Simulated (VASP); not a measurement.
# Ca in VASP: a series of runs

Runs on Ca. Level: PBEsol. Tasks: single point.

Program: VASP 6.6.1. These are calculated values, not measurements. Logs are shortened: lines on timing, memory, paths and dates and some standing lists are left out, and cuts for length are marked.

## (1) The cell of the first run

Symmetry: Im-3m, No. 229, cubic system. Conventional cell: a = 4.592 Å, b = 4.592 Å, c = 4.592 Å, α = 90.00°, β = 90.00°, γ = 90.00°. Ca (site symmetry m-3m) has 14 Ca at 3.98 to 4.59 Å within 5.2 Å.

This isn't the form of Ca at room conditions, which is fcc.

## (2) Single point, PBEsol (strain +0.025 along x and y, +0.025 along z)

File INCAR:

```
SYSTEM = Ca
  ALGO = Normal
  EDIFF = 1E-6
  ENCUT = 500
  GGA = PS
  GGA_COMPAT = .False.
  ISIF = 2
  ISMEAR = 0
  LASPH = .True.
  LCHARG = .False.
  LREAL = .False.
  LWAVE = .False.
  NBANDS = 11
  NELM = 120
  PREC = Accurate
  SIGMA = 0.15
```

File KPOINTS:

```
k-points
0
Gamma
  16 16 16
  0 0 0
```

File POSCAR:

```
Ca
1.0
   -2.2960000000      2.2960000000      2.2960000000
    2.2960000000     -2.2960000000      2.2960000000
    2.2960000000      2.2960000000     -2.2960000000
Ca
1
Direct
    0.0000000000      0.0000000000      0.0000000000
```

Potentials or basis: VASP PAW PBE potentials, release 64 (Ca_sv).

Launch:

```console
$ cat potpaw_PBE.64/Ca_sv/POTCAR > POTCAR
$ mpirun -np 1 vasp_std > vasp.out
```

OUTCAR:

```text
SYSTEM = Ca
   EDIFF = 1E-6
   ENCUT = 500
   GGA = PS
   ISIF = 2
   ISMEAR = 0
   LASPH = .True.
   LREAL = .False.
   NELM = 120
   PREC = Accurate

 ion  position               nearest neighbor table
   1  0.000  0.000  0.000-

  LATTYP: Found a body centered cubic cell.
 ALAT       =     4.5920000000

  Lattice vectors:

 A1 = (  -2.2960000000,   2.2960000000,   2.2960000000)
 A2 = (   2.2960000000,  -2.2960000000,   2.2960000000)
 A3 = (   2.2960000000,   2.2960000000,  -2.2960000000)

Analysis of symmetry for initial positions (statically):
=====================================================================
 Subroutine PRICEL returns:
 Original cell was already a primitive cell.

 Routine SETGRP: Setting up the symmetry group for a
 body centered cubic supercell.

 Subroutine GETGRP returns: Found 48 space group operations
 (whereof 48 operations were pure point group operations)
 out of a pool of 48 trial point group operations.

The static configuration has the point symmetry O_h .

Analysis of symmetry for dynamics (positions and initial velocities):
=====================================================================
 Subroutine PRICEL returns:
 Original cell was already a primitive cell.

 Routine SETGRP: Setting up the symmetry group for a
 body centered cubic supercell.

 Subroutine GETGRP returns: Found 48 space group operations
 (whereof 48 operations were pure point group operations)
 out of a pool of 48 trial point group operations.

The dynamic configuration has the point symmetry O_h .

 Subroutine INISYM returns: Found 48 space group operations
 (whereof 48 operations are pure point group operations),
 and found     1 'primitive' translations

----------------------------------------------------------------------------------------

                                     Primitive cell

  volume of cell :      48.4145

  direct lattice vectors                    reciprocal lattice vectors
    -2.296000000  2.296000000  2.296000000     0.000000000  0.217770035  0.217770035
     2.296000000 -2.296000000  2.296000000     0.217770035  0.000000000  0.217770035
     2.296000000  2.296000000 -2.296000000     0.217770035  0.217770035  0.000000000

  length of vectors
     3.976788654  3.976788654  3.976788654     0.307973337  0.307973337  0.307973337

  position of ions in fractional coordinates (direct lattice)
     0.000000000  0.000000000  0.000000000

  ion indices of the primitive-cell ions
   primitive index   ion index
                 1           1

----------------------------------------------------------------------------------------

 KPOINTS: k-points

Automatic generation of k-mesh.
 Grid dimensions read from file:
 generate k-points for:   16   16   16

 Generating k-lattice:

  Cartesian coordinates                     Fractional coordinates (reciprocal lattice)
     0.000000000  0.013610627  0.013610627     0.062500000  0.000000000  0.000000000
     0.013610627  0.000000000  0.013610627     0.000000000  0.062500000  0.000000000
     0.013610627  0.013610627  0.000000000     0.000000000  0.000000000  0.062500000

  Length of vectors
     0.019248334  0.019248334  0.019248334

  Shift w.r.t. Gamma in fractional coordinates (k-lattice)
     0.000000000  0.000000000  0.000000000

 Subroutine IBZKPT returns following result:
 ===========================================

 Found    145 irreducible k-points:

 Following reciprocal coordinates:
            Coordinates               Weight
  0.000000  0.000000  0.000000      1.000000
  0.062500  0.000000  0.000000     12.000000
  0.125000  0.000000  0.000000     12.000000
  0.187500  0.000000  0.000000     12.000000
  0.250000  0.000000  0.000000     12.000000
  0.312500  0.000000  0.000000     12.000000
[... 16 lines left out ...]
  0.187500  0.187500  0.000000     24.000000
  0.250000  0.187500  0.000000     48.000000
 [... further k-points ...]
   k-points           NKPTS =    145   k-points in BZ     NKDIM =    145   number of bands    NBANDS=     11
   number of dos      NEDOS =    301   number of ions     NIONS =      1
   total plane-waves  NPLWV =  27000
   dimension x,y,z NGX =    30 NGY =   30 NGZ =   30
   dimension x,y,z NGXF=    60 NGYF=   60 NGZF=   60
   ions per type =               1
   NGX,Y,Z   is equivalent  to a cutoff of  12.54, 12.54, 12.54 a.u.
   NGXF,Y,Z  is equivalent  to a cutoff of  25.08, 25.08, 25.08 a.u.
 SYSTEM =  Ca
   PREC   = accura    normal or accurate (medium, high low for compatibility)
   ISTART =      0    job   : 0-new  1-cont  2-samecut
   ICHARG =      2    charge: 1-file 2-atom 10-const
   ISPIN  =      1    spin polarized calculation?
   LNONCOLLINEAR =      F non collinear calculations
   LSORBIT =      F    spin-orbit coupling
   LASPH  =      T    aspherical Exc in radial PAW
   ENCUT  =  500.0 eV  36.75 Ry    6.06 a.u.   7.25  7.25  7.25*2*pi/ulx,y,z
   NELM   =    120;   NELMIN=  2; NELMDL= -5     # of ELM steps
   EDIFF  = 0.1E-05   stopping-criterion for ELM
   LREAL  =      F    real-space projection
   EDIFFG = 0.1E-04   stopping-criterion for IOM
   NSW    =      0    number of steps for IOM
   IBRION =     -1    ionic relax: 0-MD 1-quasi-New 2-CG
   NFREE  =      0    steps in history (QN), initial steepest desc. (CG)
   ISIF   =      2    stress and relaxation
   ISYM   =      2    0-nonsym 1-usesym 2-fastsym
   POTIM  = 0.5000    time-step for ionic-motion
   TEBEG  =    0.0;   TEEND  =   0.0 temperature during run
   PSTRESS=    0.0 pullay stress
   NELECT =      10.0000    total number of electrons
   NUPDOWN=      -1.0000    fix difference up-down
   EMIN   =  10.00;   EMAX   =-10.00  energy-range for DOS
   EFERMI =   0.00;   METHOD = LEGACY
   ISMEAR =     0;   SIGMA  =   0.15  broadening in eV -4-tet -1-fermi 0-gaus
   EFERMI_NEDOS =   21; number of points for ismear=-14 and -15
   IALGO  =     38    algorithm
   IMIX   =      4    mixing-type and parameters
     AMIX     =   0.40;   BMIX     =  1.00
     AMIX_MAG =   1.60;   BMIX_MAG =  1.00
  volume/ion in A,a.u.               =      48.41       326.72
  Fermi-wavevector in a.u.,A,eV,Ry     =   0.967720  1.828725 12.741605  0.936482
  Thomas-Fermi vector in A             =   2.097629
   LORBIT       =      0    0 simple, 1 ext, 2 COOP (PROOUT), +10 PAW based schemes
   GGA     = PS    functional components
   LHFCALC =     F    Hartree Fock is set to
   AEXX    =    0.0000 exact exchange contribution
   IVDW    =     0    specifies the selected vdW correction
   LEPSILON=     F    determine dielectric tensor
   LRPA    =     F    only Hartree local field effects (RPA)
 non-spin polarized calculation
 Gauss-broadening in eV      SIGMA  =   0.15
  energy-cutoff  :      500.00
  volume of cell :       48.41
 maximum number of plane-waves:      1264
 NGX is ok and might be reduce to    30

 number of electron      10.0000000 magnetization

 number of electron       9.9999999 magnetization

 Free energy of the ion-electron system (eV)
  ---------------------------------------------------
  ext. energy  EPLUGINS =         0.00000000
  ---------------------------------------------------
  free energy    TOTEN  =        -2.06214367 eV

  energy without entropy =       -2.04431496  energy(sigma->0) =       -2.05322932

 E-fermi :   1.4290     XC(G=0):  -7.3881

 val. band max:        1.4261694640   @ k =   0.5000   0.5000   0.2500
 cond. band min:       1.4371818631   @ k =  -0.3750  -0.4375   0.1875
 fundamental gap:      0.0110123990
 Fermi energy:         1.4290367535

 k-point     1 :       0.0000    0.0000    0.0000
  band No.  band energies     occupation
      1     -40.7944      2.00000
      2     -21.7955      2.00000
      3     -21.7955      2.00000
      4     -21.7955      2.00000
      5      -2.3962      2.00000
      6       3.5113      0.00000
      7       3.5113      0.00000
      8       3.5113      0.00000
      9       4.4342      0.00000
     10       4.4342      0.00000
     11      10.9728      0.00000

 k-point     2 :       0.0625    0.0000    0.0000
  band No.  band energies     occupation
      1     -40.7941      2.00000
      2     -21.7987      2.00000
      3     -21.7966      2.00000
      4     -21.7954      2.00000
      5      -2.3329      2.00000
      6       3.4740      0.00000
      7       3.4896      0.00000
      8       3.5567      0.00000
      9       4.3895      0.00000
     10       4.4353      0.00000
     11      10.8523      0.00000

 k-point     3 :       0.1250    0.0000    0.0000
  band No.  band energies     occupation
      1     -40.7933      2.00000
      2     -21.8081      2.00000
      3     -21.7998      2.00000
      4     -21.7954      2.00000
      5      -2.1449      2.00000
      6       3.3712      0.00000
      7       3.3983      0.00000
      8       3.6910      0.00000
      9       4.3000      0.00000
     10       4.4411      0.00000
     11      10.3124      0.00000

 k-point     4 :       0.1875    0.0000    0.0000
  band No.  band energies     occupation
      1     -40.7920      2.00000
      2     -21.8220      2.00000
      3     -21.8046      2.00000
      4     -21.7953      2.00000
      5      -1.8383      2.00000
      6       3.1907      0.00000
      7       3.2261      0.00000
      8       3.9082      0.00000
      9       4.2526      0.00000
     10       4.4571      0.00000
     11       9.3501      0.00000

 k-point     5 :       0.2500    0.0000    0.0000
  band No.  band energies     occupation
      1     -40.7905      2.00000
      2     -21.8383      2.00000
      3     -21.8103      2.00000
      4     -21.7952      2.00000
      5      -1.4240      2.00000
      6       2.8751      0.00000
      7       3.0663      0.00000
      8       4.1966      0.00000
      9       4.2706      0.00000
     10       4.4886      0.00000
     11       8.2993      0.00000
[... 211 lines left out ...]
 k-point    21 :       0.3750    0.1250    0.0000
  band No.  band energies     occupation
      1     -40.7866      2.00000
      2     -21.8738      2.00000
      3     -21.8272      2.00000
      4     -21.7996      2.00000
      5       0.3857      2.00000
      6       1.6602      0.02931
      7       2.6358      0.00000
      8       4.2830      0.00000
      9       4.6419      0.00000
     10       5.2699      0.00000
     11       6.0107      0.00000

 k-point    22 :       0.4375    0.1250    0.0000
  band No.  band energies     occupation
      1     -40.7863      2.00000
      2     -21.8763      2.00000
      3     -21.8287      2.00000
      4     -21.7997      2.00000
      5       0.7618      2.00000
      6       1.3414      1.59152
      7       2.6094      0.00000
      8       4.2695      0.00000
      9       4.6619      0.00000
     10       5.3892      0.00000
     11       5.8429      0.00000

 k-point    23 :       0.1875    0.1875    0.0000
  band No.  band energies     occupation
      1     -40.7887      2.00000
      2     -21.8532      2.00000
      3     -21.8161      2.00000
      4     -21.8013      2.00000
      5      -0.8020      2.00000
      6       2.5587      0.00000
      7       2.8125      0.00000
      8       4.1926      0.00000
      9       4.5842      0.00000
     10       4.6393      0.00000
     11       7.4835      0.00000

 k-point    24 :       0.2500    0.1875    0.0000
  band No.  band energies     occupation
      1     -40.7875      2.00000
      2     -21.8620      2.00000
      3     -21.8233      2.00000
      4     -21.8024      2.00000
      5      -0.2772      2.00000
      6       2.2653      0.00000
      7       2.6558      0.00000
      8       4.2487      0.00000
      9       4.6043      0.00000
     10       4.9506      0.00000
     11       6.6823      0.00000

 [... further k-points ...]
[... 5 lines left out ...]
  --------------------------------------------------------------------------------------
  -------------------------------------------------------------------------------------
  Total       -0.7104925     -0.7104925     -0.7104925      0.0000000      0.0000000      0.0000000
  in kB      -23.5122648    -23.5122648    -23.5122648      0.0000000      0.0000000      0.0000000
  external PRESSURE =     -23.5122648 kB  Pullay stress =       0.0000000 kB

 VOLUME and BASIS-vectors are now :
 -----------------------------------------------------------------------------
  energy-cutoff  :      500.00
  volume of cell :       48.41
      direct lattice vectors                 reciprocal lattice vectors
    -2.296000000  2.296000000  2.296000000     0.000000000  0.217770035  0.217770035
     2.296000000 -2.296000000  2.296000000     0.217770035  0.000000000  0.217770035
     2.296000000  2.296000000 -2.296000000     0.217770035  0.217770035  0.000000000

 POSITION                                       TOTAL-FORCE (eV/Angst)
 -----------------------------------------------------------------------------------
      0.00000      0.00000      0.00000         0.000000      0.000000     -0.000000
 -----------------------------------------------------------------------------------
    total drift:                               -0.000000     -0.000000      0.000000

  FREE ENERGIE OF THE ION-ELECTRON SYSTEM (eV)
  ---------------------------------------------------
  free  energy   TOTEN  =        -2.0621436730 eV

  energy  without entropy=       -2.0443149577  energy(sigma->0) =       -2.05322932
```

It took 48 s on 1 thread of Intel Xeon 8481C, shared host; peak memory 0.22 GiB.

What came out:

* Free energy: -2.0621 eV
* Pressure: -2.4 GPa
* Band gap on the k mesh: zero (bands 5 and 6 overlap by 0.44 eV)

Caveat: the cell differs from its parent crystal (strain +0.025 along x and y, +0.025 along z); the PAW data sets were made with another functional, which shifts forces and pressure a little.

## (3) Single point, PBEsol (strain -0.025 along x and y, +0.000 along z)

File INCAR:

```
SYSTEM = Ca
PREC = Accurate
ENCUT = 500
EDIFF = 1E-6
ISMEAR = 0
SIGMA = 0.15
LREAL = .FALSE.
LASPH = .TRUE.
NELM = 120
ALGO = Normal
ISIF = 2
LWAVE = .FALSE.
LCHARG = .FALSE.
GGA = PS
NBANDS = 11
GGA_COMPAT = .FALSE.
```

File KPOINTS:

```
Automatic mesh
0
G
  16 16 16
  0 0 0
```

File POSCAR:

```
Ca
1.0
   -2.1840000000      2.1840000000      2.2400000000
    2.1840000000     -2.1840000000      2.2400000000
    2.1840000000      2.1840000000     -2.2400000000
Ca
1
Direct
    0.0000000000      0.0000000000      0.0000000000
```

Potentials or basis: VASP PAW PBE potentials, release 64 (Ca_sv).

Launch:

```console
$ cat potpaw_PBE.64/Ca_sv/POTCAR > POTCAR
$ mpirun -np 1 vasp_std > vasp.out
```

Run time: 2.8 min. Hardware: 1 thread of Intel Xeon (Emerald Rapids), shared host; peak memory 0.28 GiB.

The run converged. Its results:

- Free energy: -2.1206 eV
- Pressure: -0.9 GPa
- Band gap on the k mesh: zero (bands 5 and 6 overlap by 0.38 eV)

Levels at points of the mesh, in eV from the Fermi level:
```
           k point  band 2  band 3  band 4  band 5  band 6  band 7  band 8  band 9
(0.00, 0.00, 0.00)  -22.91  -22.91  -22.91   -4.06    2.22    2.22    2.34    3.24
(0.50, 0.00, 0.00)  -23.05  -22.96  -22.91   -0.93   -0.06    1.36    3.15    3.57
(0.50, 0.50, 0.00)  -23.05  -22.96  -22.92   -0.88    0.02    1.22    3.30    3.62
(0.50, 0.50, 0.50)  -23.01  -23.01  -23.01    0.03    0.08    3.58    3.99    3.99
```

Caveat: the cell differs from its parent crystal (strain -0.025 along x and y, +0.000 along z); the PAW data sets were made with another functional, which shifts forces and pressure a little.

(Continued in part 2 of 2.)
